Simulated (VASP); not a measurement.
SiO2:

```
CELL_PARAMETERS angstrom
4.91497 0.00000 0.00000
-2.45748 4.25649 0.00000
0.00000 0.00000 5.43130
ATOMIC_POSITIONS crystal
Si 0.53109 0.53109 0.00000
Si 0.00000 0.46891 0.66667
Si 0.46891 0.00000 0.33333
O 0.26922 0.41339 0.78489
O 0.58661 0.85583 0.11822
O 0.14417 0.73078 0.45156
O 0.41339 0.26922 0.21511
O 0.73078 0.14417 0.54844
O 0.85583 0.58661 0.88178
```

| Quantity | Value |
| --- | --- |
| Program | VASP 6.6.1 |
| Task | relaxation of cell and atoms |
| Functional | PBE |
| Potentials or basis | VASP PAW PBE potentials, release 64 (Si, O) |
| Cutoff | 600 eV |
| k mesh | 6 × 6 × 4 |
| Occupations | gaussian, width 0.02 eV |
| Spin | no spin polarisation |

At the start: pressure 5.4 GPa; volume 12.63 Å³/atom.

Problem. How do energy, volume and symmetry change on relaxing?

Solution. Over 41 steps the energy falls by 7.4 meV/atom and the volume is 13.36 Å³/atom (+5.8 %); space group P3_121 (No. 152, to 0.05 Å).

Step by step:
```csv
step,energy change (eV),largest force (eV/Å),pressure (GPa),volume (Å³)
1,0.0000,0.2755,5.40,113.63
3,-0.0518,0.0596,0.05,116.52
5,-0.0527,0.0519,0.13,116.60
7,-0.0565,0.1197,-0.03,117.84
9,-0.0575,0.0734,-0.06,118.07
11,-0.0579,0.0834,-0.06,118.13
13,-0.0608,0.0469,-0.02,118.38
15,-0.0628,0.0904,0.02,118.83
17,-0.0636,0.1044,0.07,119.01
19,-0.0655,0.0376,0.08,119.38
21,-0.0658,0.0301,0.07,119.63
23,-0.0659,0.0257,0.02,119.77
25,-0.0659,0.0313,0.01,119.80
27,-0.0661,0.0221,-0.03,120.01
29,-0.0662,0.0175,0.00,120.07
31,-0.0663,0.0095,0.01,120.14
33,-0.0663,0.0076,-0.02,120.23
35,-0.0663,0.0055,-0.01,120.23
37,-0.0663,0.0129,0.01,120.22
39,-0.0664,0.0096,0.00,120.23
41,-0.0664,0.0029,-0.01,120.23
```

Final structure:
```
Si O
1.0
     5.02006    0.00000    0.00000
    -2.51003    4.34750    0.00000
     0.00000    0.00000    5.50889
Si O
3 6
Direct
  0.52368 0.52368 0.00000
  0.00000 0.47632 0.66667
  0.47632 0.00000 0.33333
  0.25608 0.41473 0.79448
  0.58527 0.84135 0.12781
  0.15865 0.74392 0.46115
  0.41473 0.25608 0.20552
  0.74392 0.15865 0.53885
  0.84135 0.58527 0.87219
```

Run time: the PBE cell relaxation behind this (9 atoms in its input) took 31 min (wall time) on one MPI rank of Intel Xeon 6975P-C. The command was `mpirun -np 1 vasp_std > vasp.out`. The host was shared with other jobs, which can slow a run.
